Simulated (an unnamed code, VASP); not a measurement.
# Two plane-wave programs on Na3B

```
CELL_PARAMETERS angstrom
4.99908 0.00000 0.00000
-2.49954 4.32933 0.00000
0.00000 0.00000 5.25655
ATOMIC_POSITIONS crystal
Na 0.33333 0.66667 0.20159
Na 0.66667 0.33333 0.20159
Na 0.00000 0.00000 0.70113
B 0.00000 0.00000 0.20122
```

Alike in both runs: functional PBE; k mesh 6 × 6 × 4; occupations gaussian, width 0.1 eV; no spin polarisation.

The unnamed code relaxed the structure, and its values are those at the end. VASP's run is a single point on that final structure, the one shown.

```csv
,VASP,unnamed code
version,VASP 6.6.1,unnamed code
potentials or method,"VASP PAW PBE potentials, release 64 (Na_pv, B)","scalar-relativistic, plane waves, PAW"
plane-wave cutoff (eV),520,420
valence electrons in the cell,24,30
```

|  | VASP | unnamed code | unnamed code less VASP |
| --- | --- | --- | --- |
| gap on the k mesh at the Fermi level (eV) | none | none | - |
| pressure (GPa) | 0.0 | 0.0 | -0.02 |

A gap of «none» marks a metal or a gap that the smearing closes. VASP's potentials hold 24 valence electrons a cell and the unnamed code's 30, so a difference there can come from the potentials and not from the codes.

Time and hardware:

|  | unnamed code | VASP |
| --- | --- | --- |
| wall time | 16 s | not given |
| run on | 1 thread | 1 core |
| processor | AMD EPYC 9R14 (Zen 4) | Intel Xeon 6975P-C (Granite Rapids) |
| launch command | `dft run input.yaml --threads 1 --pin off --max-ram 2560MiB --backend cpu --events-out ev --progress --plain --runs-dir out` | `mpirun -np 1 vasp_std > vasp.out` |

Each time is that of a single run on a host shared with other jobs, which can slow it. The unnamed code's time covers its whole relaxation, of 10 steps. The unnamed code was a development build.
